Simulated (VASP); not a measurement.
# Ir4Pt (Im-3m) in VASP: single point with PBE

Aim: the single point of Ir4Pt with PBE.

Everything below comes from runs of VASP 6.6.1. Logs are shortened: lines on timing, memory, paths and dates and some standing lists are left out, and cuts for length are marked.

## (1) The cell of the first run

The structure is cubic, space group Im-3m (No. 229). Conventional cell: a = 5.742 Å, b = 5.742 Å, c = 5.742 Å, α = 90.00°, β = 90.00°, γ = 90.00°. Ir (site symmetry -3m) has 2 Pt at 2.49 Å and 6 Ir at 2.87 Å within 3.3 Å. Within 3.3 Å of Pt (site symmetry m-3m) lie 8 Ir at 2.49 Å.

The cell was generated, and may not be a known phase.

## (2) Single point, PBE

INCAR

```
ALGO     = Normal         # electronic algorithm
EDIFF    = 1E-6           # SCF threshold, eV
ENCUT    = 500            # plane-wave cutoff, eV
GGA      = PE             # functional
GGA_COMPAT= False        
ISIF     = 2              # what is computed and relaxed
ISMEAR   = 0              # smearing method
LASPH    = True           # aspherical terms in the spheres
LCHARG   = False          # write CHGCAR
LREAL    = False          # projectors in reciprocal space
LWAVE    = False          # write WAVECAR
NBANDS   = 31             # bands
NELM     = 120            # most SCF steps
PREC     = Accurate       # precision mode
SIGMA    = 0.2            # smearing width, eV
```

KPOINTS

```
k-points
0
Gamma
  4 4 4
```

POSCAR

```
Ir4Pt
1.0
   -2.8707985892      2.8707985892      2.8707985892
    2.8707985892     -2.8707985892      2.8707985892
    2.8707985892      2.8707985892     -2.8707985892
Ir Pt
4 1
Direct
    0.0000000000      0.0000000000      0.5000000000
    0.0000000000      0.5000000000      0.0000000000
    0.5000000000      0.0000000000      0.0000000000
    0.5000000000      0.5000000000      0.5000000000
    0.0000000000      0.0000000000      0.0000000000
```

Potentials or basis: VASP PAW PBE potentials, release 64 (Ir, Pt).

Command:

```console
cat potpaw_PBE.64/Ir/POTCAR potpaw_PBE.64/Pt/POTCAR > POTCAR
mpirun -np 1 vasp_std > vasp.out
```

OUTCAR:

```text
EDIFF = 1E-6
   ENCUT = 500
   GGA = PE
   ISIF = 2
   ISMEAR = 0
   LASPH = True
   LREAL = False
   NELM = 120
   PREC = Accurate

 ion  position               nearest neighbor table
   1  0.000  0.000  0.500-   5 2.49   5 2.49   4 2.87   2 2.87   3 2.87   2 2.87   3 2.87   4 2.87

   2  0.000  0.500  0.000-   5 2.49   5 2.49   4 2.87   1 2.87   3 2.87   1 2.87   4 2.87   3 2.87

   3  0.500  0.000  0.000-   5 2.49   5 2.49   4 2.87   1 2.87   4 2.87   2 2.87   1 2.87   2 2.87

   4  0.500  0.500  0.500-   5 2.49   5 2.49   3 2.87   1 2.87   3 2.87   2 2.87   1 2.87   2 2.87

   5  0.000  0.000  0.000-   1 2.49   2 2.49   3 2.49   4 2.49   1 2.49   2 2.49   3 2.49   4 2.49

  LATTYP: Found a body centered cubic cell.
 ALAT       =     5.7415971784

  Lattice vectors:

 A1 = (  -2.8707985892,   2.8707985892,   2.8707985892)
 A2 = (   2.8707985892,  -2.8707985892,   2.8707985892)
 A3 = (   2.8707985892,   2.8707985892,  -2.8707985892)

Analysis of symmetry for initial positions (statically):
=====================================================================
 Subroutine PRICEL returns:
 Original cell was already a primitive cell.

 Routine SETGRP: Setting up the symmetry group for a
 body centered cubic supercell.

 Subroutine GETGRP returns: Found 48 space group operations
 (whereof 48 operations were pure point group operations)
 out of a pool of 48 trial point group operations.

The static configuration has the point symmetry O_h .

Analysis of symmetry for dynamics (positions and initial velocities):
=====================================================================
 Subroutine PRICEL returns:
 Original cell was already a primitive cell.

 Routine SETGRP: Setting up the symmetry group for a
 body centered cubic supercell.

 Subroutine GETGRP returns: Found 48 space group operations
 (whereof 48 operations were pure point group operations)
 out of a pool of 48 trial point group operations.

The dynamic configuration has the point symmetry O_h .

 Subroutine INISYM returns: Found 48 space group operations
 (whereof 48 operations are pure point group operations),
 and found     1 'primitive' translations

----------------------------------------------------------------------------------------

                                     Primitive cell

  volume of cell :      94.6386

  direct lattice vectors                    reciprocal lattice vectors
    -2.870798589  2.870798589  2.870798589     0.000000000  0.174167565  0.174167565
     2.870798589 -2.870798589  2.870798589     0.174167565  0.000000000  0.174167565
     2.870798589  2.870798589 -2.870798589     0.174167565  0.174167565  0.000000000

  length of vectors
     4.972369015  4.972369015  4.972369015     0.246310133  0.246310133  0.246310133

  position of ions in fractional coordinates (direct lattice)
     0.000000000  0.000000000  0.500000000
     0.000000000  0.500000000  0.000000000
     0.500000000  0.000000000  0.000000000
     0.500000000  0.500000000  0.500000000
     0.000000000  0.000000000  0.000000000

  ion indices of the primitive-cell ions
   primitive index   ion index
                 1           1
                 2           2
                 3           3
                 4           4
                 5           5

----------------------------------------------------------------------------------------

 KPOINTS: k-points

Automatic generation of k-mesh.
 Grid dimensions read from file:
 generate k-points for:    4    4    4

 Generating k-lattice:

  Cartesian coordinates                     Fractional coordinates (reciprocal lattice)
     0.000000000  0.043541891  0.043541891     0.250000000  0.000000000  0.000000000
     0.043541891  0.000000000  0.043541891     0.000000000  0.250000000  0.000000000
     0.043541891  0.043541891  0.000000000     0.000000000  0.000000000  0.250000000

  Length of vectors
     0.061577533  0.061577533  0.061577533

  Shift w.r.t. Gamma in fractional coordinates (k-lattice)
     0.000000000  0.000000000  0.000000000

 Subroutine IBZKPT returns following result:
 ===========================================

 Found      8 irreducible k-points:

 Following reciprocal coordinates:
            Coordinates               Weight
  0.000000  0.000000  0.000000      1.000000
  0.250000  0.000000  0.000000     12.000000
  0.500000  0.000000  0.000000      6.000000
  0.250000  0.250000  0.000000     24.000000
  0.250000  0.250000  0.250000      2.000000
 -0.250000  0.250000  0.250000      6.000000
  0.500000  0.500000  0.250000     12.000000
  0.500000  0.500000  0.500000      1.000000
   k-points           NKPTS =      8   k-points in BZ     NKDIM =      8   number of bands    NBANDS=     31
   number of dos      NEDOS =    301   number of ions     NIONS =      5
   total plane-waves  NPLWV =  46656
   dimension x,y,z NGX =    36 NGY =   36 NGZ =   36
   dimension x,y,z NGXF=    72 NGYF=   72 NGZF=   72
   ions per type =               4   1
   NGX,Y,Z   is equivalent  to a cutoff of  12.04, 12.04, 12.04 a.u.
   NGXF,Y,Z  is equivalent  to a cutoff of  24.07, 24.07, 24.07 a.u.
 SYSTEM =  unknown system
   PREC   = accura    normal or accurate (medium, high low for compatibility)
   ISTART =      0    job   : 0-new  1-cont  2-samecut
   ICHARG =      2    charge: 1-file 2-atom 10-const
   ISPIN  =      1    spin polarized calculation?
   LNONCOLLINEAR =      F non collinear calculations
   LSORBIT =      F    spin-orbit coupling
   LASPH  =      T    aspherical Exc in radial PAW
   ENCUT  =  500.0 eV  36.75 Ry    6.06 a.u.   9.07  9.07  9.07*2*pi/ulx,y,z
   NELM   =    120;   NELMIN=  2; NELMDL= -5     # of ELM steps
   EDIFF  = 0.1E-05   stopping-criterion for ELM
   LREAL  =      F    real-space projection
   EDIFFG = 0.1E-04   stopping-criterion for IOM
   NSW    =      0    number of steps for IOM
   IBRION =     -1    ionic relax: 0-MD 1-quasi-New 2-CG
   NFREE  =      0    steps in history (QN), initial steepest desc. (CG)
   ISIF   =      2    stress and relaxation
   ISYM   =      2    0-nonsym 1-usesym 2-fastsym
   POTIM  = 0.5000    time-step for ionic-motion
   TEBEG  =    0.0;   TEEND  =   0.0 temperature during run
   PSTRESS=    0.0 pullay stress
   NELECT =      46.0000    total number of electrons
   NUPDOWN=      -1.0000    fix difference up-down
   EMIN   =  10.00;   EMAX   =-10.00  energy-range for DOS
   EFERMI =   0.00;   METHOD = LEGACY
   ISMEAR =     0;   SIGMA  =   0.20  broadening in eV -4-tet -1-fermi 0-gaus
   EFERMI_NEDOS =   21; number of points for ismear=-14 and -15
   IALGO  =     38    algorithm
   IMIX   =      4    mixing-type and parameters
     AMIX     =   0.40;   BMIX     =  1.00
     AMIX_MAG =   1.60;   BMIX_MAG =  1.00
  volume/ion in A,a.u.               =      18.93       127.73
  Fermi-wavevector in a.u.,A,eV,Ry     =   1.287176  2.432411 22.542445  1.656823
  Thomas-Fermi vector in A             =   2.419206
   LORBIT       =      0    0 simple, 1 ext, 2 COOP (PROOUT), +10 PAW based schemes
   GGA     = PE    functional components
   LHFCALC =     F    Hartree Fock is set to
   AEXX    =    0.0000 exact exchange contribution
   IVDW    =     0    specifies the selected vdW correction
   LEPSILON=     F    determine dielectric tensor
   LRPA    =     F    only Hartree local field effects (RPA)
 non-spin polarized calculation
 Gauss-broadening in eV      SIGMA  =   0.20
  energy-cutoff  :      500.00
  volume of cell :       94.64
 maximum number of plane-waves:      2454
   NGX = 19   NGY = 19   NGZ = 19

 number of electron      45.9999996 magnetization

 Free energy of the ion-electron system (eV)
  ---------------------------------------------------
  ext. energy  EPLUGINS =         0.00000000
  ---------------------------------------------------
  free energy    TOTEN  =       -34.79142493 eV

  energy without entropy =      -34.62423008  energy(sigma->0) =      -34.70782751

 E-fermi :   6.2551     XC(G=0): -11.9896

 val. band max:        6.2303629984   @ k =   0.2500   0.0000   0.0000
 cond. band min:       6.2582294505   @ k =   0.2500   0.2500   0.2500
 fundamental gap:      0.0278664521
 Fermi energy:         6.2550635633

 k-point     1 :       0.0000    0.0000    0.0000
  band No.  band energies     occupation
      1      -2.7859      2.00000
      2      -0.8507      2.00000
      3      -0.8507      2.00000
      4      -0.8507      2.00000
      5      -0.3395      2.00000
      6      -0.3395      2.00000
[... 23 lines left out ...]
     30      10.0126      0.00000
     31      10.0126      0.00000

 k-point     2 :       0.2500    0.0000    0.0000
  band No.  band energies     occupation
      1      -2.1533      2.00000
      2      -0.6446      2.00000
      3      -0.4950      2.00000
      4      -0.1193      2.00000
      5       0.0578      2.00000
      6       0.1016      2.00000
[... 23 lines left out ...]
     30      10.8522      0.00000
     31      11.2334      0.00000

 k-point     3 :       0.5000    0.0000    0.0000
  band No.  band energies     occupation
      1      -1.5541      2.00000
      2      -0.4132      2.00000
      3       0.4504      2.00000
      4       0.8312      2.00000
      5       1.0429      2.00000
      6       1.2826      2.00000
[... 23 lines left out ...]
     30      11.3969      0.00000
     31      11.5940      0.00000

 k-point     4 :       0.2500    0.2500    0.0000
  band No.  band energies     occupation
      1      -1.3617      2.00000
      2      -0.0965      2.00000
      3      -0.0658      2.00000
      4       0.7015      2.00000
      5       0.7057      2.00000
      6       1.1321      2.00000
[... 23 lines left out ...]
     30      12.6450      0.00000
     31      12.6576      0.00000

 k-point     5 :       0.2500    0.2500    0.2500
  band No.  band energies     occupation
      1      -0.6253      2.00000
      2       0.1550      2.00000
      3       0.1550      2.00000
      4       0.1550      2.00000
      5       0.8679      2.00000
      6       0.8679      2.00000
[... 23 lines left out ...]
     30      15.4375      0.00000
     31      16.7207      0.00000

 k-point     6 :      -0.2500    0.2500    0.2500
  band No.  band energies     occupation
      1      -1.4320      2.00000
      2      -0.2085      2.00000
      3      -0.2085      2.00000
      4       0.3273      2.00000
      5       0.3781      2.00000
      6       0.5610      2.00000
[... 23 lines left out ...]
     30       9.3845      0.00000
     31      12.8414      0.00000

 k-point     7 :       0.5000    0.5000    0.2500
  band No.  band energies     occupation
      1      -0.7029      2.00000
      2       0.1636      2.00000
      3       0.8541      2.00000
      4       0.9300      2.00000
      5       1.3460      2.00000
      6       1.4868      2.00000
[... 23 lines left out ...]
     30      10.7896      0.00000
     31      11.5330      0.00000

 k-point     8 :       0.5000    0.5000    0.5000
  band No.  band energies     occupation
      1       0.8816      2.00000
      2       0.8816      2.00000
      3       0.8816      2.00000
      4       1.8383      2.00000
      5       1.8383      2.00000
      6       1.9431      2.00000
[... 23 lines left out ...]
     30       9.3102      0.00000
     31       9.3102      0.00000

------------------------ aborting loop because EDIFF is reached ----------------------------------------

  FORCE on cell =-STRESS in cart. coord.  units (eV):
  Direction    XX          YY          ZZ          XY          YZ          ZX
  --------------------------------------------------------------------------------------
  -------------------------------------------------------------------------------------
  Total       -0.0068789     -0.0068789     -0.0068789     -0.0000000     -0.0000000      0.0000000
  in kB       -0.1164555     -0.1164555     -0.1164555     -0.0000000     -0.0000000      0.0000000
  external PRESSURE =      -0.1164555 kB  Pullay stress =       0.0000000 kB

 VOLUME and BASIS-vectors are now :
 -----------------------------------------------------------------------------
  energy-cutoff  :      500.00
  volume of cell :       94.64
      direct lattice vectors                 reciprocal lattice vectors
    -2.870798589  2.870798589  2.870798589     0.000000000  0.174167565  0.174167565
     2.870798589 -2.870798589  2.870798589     0.174167565  0.000000000  0.174167565
     2.870798589  2.870798589 -2.870798589     0.174167565  0.174167565  0.000000000

 POSITION                                       TOTAL-FORCE (eV/Angst)
 -----------------------------------------------------------------------------------
      1.43540      1.43540     -1.43540        -0.000000     -0.000000      0.000000
      1.43540     -1.43540      1.43540         0.000000     -0.000000      0.000000
     -1.43540      1.43540      1.43540        -0.000000      0.000000     -0.000000
      1.43540      1.43540      1.43540        -0.000000     -0.000000     -0.000000
      0.00000      0.00000      0.00000         0.000000      0.000000     -0.000000
 -----------------------------------------------------------------------------------
    total drift:                                0.000000     -0.000000      0.000000

  FREE ENERGIE OF THE ION-ELECTRON SYSTEM (eV)
  ---------------------------------------------------
  free  energy   TOTEN  =       -34.7914249326 eV

  energy  without entropy=      -34.6242300832  energy(sigma->0) =      -34.70782751
```

Run time: 38 s. Hardware: 1 thread of Intel Xeon (Emerald Rapids), shared host; peak memory 0.21 GiB.

What came out:

| Item | Value |
| --- | --- |
| Free energy | -34.7914 eV |
| Pressure | 0.0 GPa |
| Band gap on the k mesh | zero (bands 23 and 24 overlap by 2.25 eV) |

Caveat: the k points lie up to 0.39 Å⁻¹ apart, too coarse for converged energies and pressures of a metal; spin-orbit coupling is left out, which moves the levels of the heavy elements.

The gap in the log of VASP goes by the Fermi energy; the results here count the filled bands.